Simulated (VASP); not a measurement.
# ZrPb (Fm-3m) in VASP: notebook, part 2 of 2

VASP 6.6.1. The steps go on from the part before.

## Step 4: Single point, LDA (25.18 Å³/atom)

This run uses another cell than the first one, of 25.18 Å³/atom.

The input, INCAR:

```
PREC     = Accurate       # precision mode
ENCUT    = 500            # plane-wave cutoff, eV
EDIFF    = 1E-6           # SCF threshold, eV
ISMEAR   = -1             # smearing method
SIGMA    = 0.15           # smearing width, eV
LREAL    = F              # projectors in reciprocal space
LASPH    = T              # aspherical terms in the spheres
NELM     = 120            # most SCF steps
ALGO     = Normal         # electronic algorithm
ISIF     = 2              # what is computed and relaxed
LWAVE    = F              # write WAVECAR
LCHARG   = F              # write CHGCAR
NBANDS   = 20             # bands
GGA_COMPAT= F
```

The input, KPOINTS:

```
regular mesh
0
Gamma
  12 12 12
```

The input, POSCAR:

```
ZrPb
1.0
    0.0000000000      2.9312000000      2.9312000000
    2.9312000000      0.0000000000      2.9312000000
    2.9312000000      2.9312000000      0.0000000000
Zr Pb
1 1
Direct
    0.0000000000      0.0000000000      0.0000000000
    0.5000000000      0.5000000000      0.5000000000
```

Potentials or basis: VASP PAW LDA potentials, release 64 (Zr_sv, Pb_d).

On the command line:

```sh
$ cat potpaw_LDA.64/Zr_sv/POTCAR potpaw_LDA.64/Pb_d/POTCAR > POTCAR
$ mpirun -np 1 vasp_std > vasp.out
```

OUTCAR:

```text
PREC = Accurate
   ENCUT = 500
   EDIFF = 1E-6
   ISMEAR = -1
   LREAL = F
   LASPH = T
   NELM = 120
   ISIF = 2

 ion  position               nearest neighbor table
   1  0.000  0.000  0.000-   2 2.93   2 2.93   2 2.93   2 2.93   2 2.93   2 2.93
   2  0.500  0.500  0.500-   1 2.93   1 2.93   1 2.93   1 2.93   1 2.93   1 2.93

  LATTYP: Found a face centered cubic cell.
 ALAT       =     5.8624000000

  Lattice vectors:

 A1 = (   0.0000000000,   2.9312000000,   2.9312000000)
 A2 = (   2.9312000000,   0.0000000000,   2.9312000000)
 A3 = (   2.9312000000,   2.9312000000,   0.0000000000)

Analysis of symmetry for initial positions (statically):
=====================================================================
 Subroutine PRICEL returns:
 Original cell was already a primitive cell.

 Routine SETGRP: Setting up the symmetry group for a
 face centered cubic supercell.

 Subroutine GETGRP returns: Found 48 space group operations
 (whereof 48 operations were pure point group operations)
 out of a pool of 48 trial point group operations.

The static configuration has the point symmetry O_h .

Analysis of symmetry for dynamics (positions and initial velocities):
=====================================================================
 Subroutine PRICEL returns:
 Original cell was already a primitive cell.

 Routine SETGRP: Setting up the symmetry group for a
 face centered cubic supercell.

 Subroutine GETGRP returns: Found 48 space group operations
 (whereof 48 operations were pure point group operations)
 out of a pool of 48 trial point group operations.

The dynamic configuration has the point symmetry O_h .

 Subroutine INISYM returns: Found 48 space group operations
 (whereof 48 operations are pure point group operations),
 and found     1 'primitive' translations

----------------------------------------------------------------------------------------

                                     Primitive cell

  volume of cell :      50.3694

  direct lattice vectors                    reciprocal lattice vectors
     0.000000000  2.931200000  2.931200000    -0.170578603  0.170578603  0.170578603
     2.931200000  0.000000000  2.931200000     0.170578603 -0.170578603  0.170578603
     2.931200000  2.931200000  0.000000000     0.170578603  0.170578603 -0.170578603

  length of vectors
     4.145342794  4.145342794  4.145342794     0.295450806  0.295450806  0.295450806

  position of ions in fractional coordinates (direct lattice)
     0.000000000  0.000000000  0.000000000
     0.500000000  0.500000000  0.500000000

  ion indices of the primitive-cell ions
   primitive index   ion index
                 1           1
                 2           2

----------------------------------------------------------------------------------------

 KPOINTS: regular mesh

Automatic generation of k-mesh.
 Grid dimensions read from file:
 generate k-points for:   12   12   12

 Generating k-lattice:

  Cartesian coordinates                     Fractional coordinates (reciprocal lattice)
    -0.014214884  0.014214884  0.014214884     0.083333333  0.000000000  0.000000000
     0.014214884 -0.014214884  0.014214884     0.000000000  0.083333333  0.000000000
     0.014214884  0.014214884 -0.014214884     0.000000000  0.000000000  0.083333333

  Length of vectors
     0.024620901  0.024620901  0.024620901

  Shift w.r.t. Gamma in fractional coordinates (k-lattice)
     0.000000000  0.000000000  0.000000000

 Subroutine IBZKPT returns following result:
 ===========================================

 Found     72 irreducible k-points:

 Following reciprocal coordinates:
            Coordinates               Weight
  0.000000  0.000000  0.000000      1.000000
  0.083333  0.000000  0.000000      8.000000
  0.166667  0.000000  0.000000      8.000000
  0.250000  0.000000  0.000000      8.000000
  0.333333  0.000000  0.000000      8.000000
  0.416667  0.000000  0.000000      8.000000
[... 16 lines left out ...]
  0.500000  0.166667  0.000000     24.000000
 -0.416667  0.166667  0.000000     24.000000
 [... further k-points ...]
   k-points           NKPTS =     72   k-points in BZ     NKDIM =     72   number of bands    NBANDS=     20
   number of dos      NEDOS =    301   number of ions     NIONS =      2
   total plane-waves  NPLWV =  27000
   dimension x,y,z NGX =    30 NGY =   30 NGZ =   30
   dimension x,y,z NGXF=    60 NGYF=   60 NGZF=   60
   ions per type =               1   1
   NGX,Y,Z   is equivalent  to a cutoff of  12.03, 12.03, 12.03 a.u.
   NGXF,Y,Z  is equivalent  to a cutoff of  24.06, 24.06, 24.06 a.u.
 SYSTEM =  unknown system
   PREC   = accura    normal or accurate (medium, high low for compatibility)
   ISTART =      0    job   : 0-new  1-cont  2-samecut
   ICHARG =      2    charge: 1-file 2-atom 10-const
   ISPIN  =      1    spin polarized calculation?
   LNONCOLLINEAR =      F non collinear calculations
   LSORBIT =      F    spin-orbit coupling
   LASPH  =      T    aspherical Exc in radial PAW
   ENCUT  =  500.0 eV  36.75 Ry    6.06 a.u.   7.56  7.56  7.56*2*pi/ulx,y,z
   NELM   =    120;   NELMIN=  2; NELMDL= -5     # of ELM steps
   EDIFF  = 0.1E-05   stopping-criterion for ELM
   LREAL  =      F    real-space projection
   EDIFFG = 0.1E-04   stopping-criterion for IOM
   NSW    =      0    number of steps for IOM
   IBRION =     -1    ionic relax: 0-MD 1-quasi-New 2-CG
   NFREE  =      0    steps in history (QN), initial steepest desc. (CG)
   ISIF   =      2    stress and relaxation
   ISYM   =      2    0-nonsym 1-usesym 2-fastsym
   POTIM  = 0.5000    time-step for ionic-motion
   TEBEG  =    0.0;   TEEND  =   0.0 temperature during run
   PSTRESS=    0.0 pullay stress
   NELECT =      26.0000    total number of electrons
   NUPDOWN=      -1.0000    fix difference up-down
   EMIN   =  10.00;   EMAX   =-10.00  energy-range for DOS
   EFERMI =   0.00;   METHOD = LEGACY
   ISMEAR =    -1;   SIGMA  =   0.15  broadening in eV -4-tet -1-fermi 0-gaus
   EFERMI_NEDOS =   21; number of points for ismear=-14 and -15
   IALGO  =     38    algorithm
   IMIX   =      4    mixing-type and parameters
     AMIX     =   0.40;   BMIX     =  1.00
     AMIX_MAG =   1.60;   BMIX_MAG =  1.00
  volume/ion in A,a.u.               =      25.18       169.95
  Fermi-wavevector in a.u.,A,eV,Ry     =   1.313239  2.481662 23.464568  1.724597
  Thomas-Fermi vector in A             =   2.443576
   LORBIT       =      0    0 simple, 1 ext, 2 COOP (PROOUT), +10 PAW based schemes
   GGA     = CA    functional components
   LHFCALC =     F    Hartree Fock is set to
   AEXX    =    0.0000 exact exchange contribution
   IVDW    =     0    specifies the selected vdW correction
   LEPSILON=     F    determine dielectric tensor
   LRPA    =     F    only Hartree local field effects (RPA)
 non-spin polarized calculation
  energy-cutoff  :      500.00
  volume of cell :       50.37
 maximum number of plane-waves:      1303
   NGX = 15   NGY = 15   NGZ = 15

 number of electron      26.0000000 magnetization

 Free energy of the ion-electron system (eV)
  ---------------------------------------------------
  ext. energy  EPLUGINS =         0.00000000
  ---------------------------------------------------
  free energy    TOTEN  =       -13.84523654 eV

  energy without entropy =      -13.78537220  energy(sigma->0) =      -13.81530437

 E-fermi :   8.4289     XC(G=0): -11.0663

 val. band max:        8.3910849883   @ k =  -0.0833   0.0833   0.0000
 cond. band min:       8.4648921004   @ k =   0.3333   0.2500   0.0000
 fundamental gap:      0.0738071122
 Fermi energy:         8.4288982917

 k-point     1 :       0.0000    0.0000    0.0000
  band No.  band energies     occupation
      1     -40.7897      2.00000
      2     -18.9476      2.00000
      3     -18.9476      2.00000
      4     -18.9476      2.00000
      5      -8.2482      2.00000
      6      -8.2482      2.00000
[... 12 lines left out ...]
     19      14.0957      0.00000
     20      14.8976      0.00000

 k-point     2 :       0.0833    0.0000    0.0000
  band No.  band energies     occupation
      1     -40.7894      2.00000
      2     -18.9543      2.00000
      3     -18.9496      2.00000
      4     -18.9496      2.00000
      5      -8.2404      2.00000
      6      -8.2404      2.00000
[... 12 lines left out ...]
     19      14.8400      0.00000
     20      15.1000      0.00000
[... 465 lines left out ...]
      3     -18.9839      2.00000
      4     -18.9769      2.00000
      5      -8.1572      2.00000
      6      -8.1503      2.00000
[... 12 lines left out ...]
     19      14.8510      0.00000
     20      17.6840      0.00000

 k-point    24 :      -0.4167    0.1667    0.0000
  band No.  band energies     occupation
      1     -40.7839      2.00000
      2     -19.0352      2.00000
      3     -18.9848      2.00000
      4     -18.9781      2.00000
      5      -8.1659      2.00000
      6      -8.1336      2.00000
[... 12 lines left out ...]
     19      14.4460      0.00000
     20      17.7973      0.00000

 [... further k-points ...]
[... 5 lines left out ...]
  --------------------------------------------------------------------------------------
  -------------------------------------------------------------------------------------
  Total       -0.5483737     -0.5483737     -0.5483737      0.0000000      0.0000000      0.0000000
  in kB      -17.4429878    -17.4429878    -17.4429878      0.0000000      0.0000000      0.0000000
  external PRESSURE =     -17.4429878 kB  Pullay stress =       0.0000000 kB

 VOLUME and BASIS-vectors are now :
 -----------------------------------------------------------------------------
  energy-cutoff  :      500.00
  volume of cell :       50.37
      direct lattice vectors                 reciprocal lattice vectors
     0.000000000  2.931200000  2.931200000    -0.170578603  0.170578603  0.170578603
     2.931200000  0.000000000  2.931200000     0.170578603 -0.170578603  0.170578603
     2.931200000  2.931200000  0.000000000     0.170578603  0.170578603 -0.170578603

 POSITION                                       TOTAL-FORCE (eV/Angst)
 -----------------------------------------------------------------------------------
      0.00000      0.00000      0.00000         0.000000     -0.000000     -0.000000
      2.93120      2.93120      2.93120        -0.000000      0.000000      0.000000
 -----------------------------------------------------------------------------------
    total drift:                                0.000000      0.000000      0.000000

  FREE ENERGIE OF THE ION-ELECTRON SYSTEM (eV)
  ---------------------------------------------------
  free  energy   TOTEN  =       -13.8452365418 eV

  energy  without entropy=      -13.7853722015  energy(sigma->0) =      -13.81530437
```

Wall time 51 s (1 thread of Intel Xeon 8481C, shared host); peak memory 0.2 GiB.

Results:

```
Free energy            : -13.8452 eV
Pressure               : -1.7 GPa
Band gap on the k mesh : zero (bands 13 and 14 overlap by 0.50 eV)
```

Caveat: spin-orbit coupling is left out, which moves the levels of the heavy elements.

## Step 5: The runs side by side

| cell | k mesh | smearing | gap on the mesh (eV) | pressure (GPa) |
| --- | --- | --- | --- | --- |
| a = 4.169 Å, angles 60.0°, 2 atoms | 6 × 6 × 6 | gaussian 0.05 eV | none | -3.3 |
| a = 4.077 Å, angles 60.0°, 2 atoms | 12 × 12 × 12 | fermi-dirac 0.15 eV | none | 3.2 |
| a = 4.145 Å, angles 60.0°, 2 atoms | 12 × 12 × 12 | fermi-dirac 0.15 eV | none | -1.7 |

Alike in all rows: task single point; level LDA; potentials or basis VASP PAW LDA potentials, release 64 (Zr_sv, Pb_d); no spin polarisation; cutoff (eV) 500.

Caveats: spin-orbit coupling is left out, which moves the levels of the heavy elements; the cell stands under tension (at least some runs); the cell stands under pressure (at least some runs).

Absolute energies hang on the potentials; compare differences alone.

The gap in the log of VASP goes by the Fermi energy; the results here count the filled bands.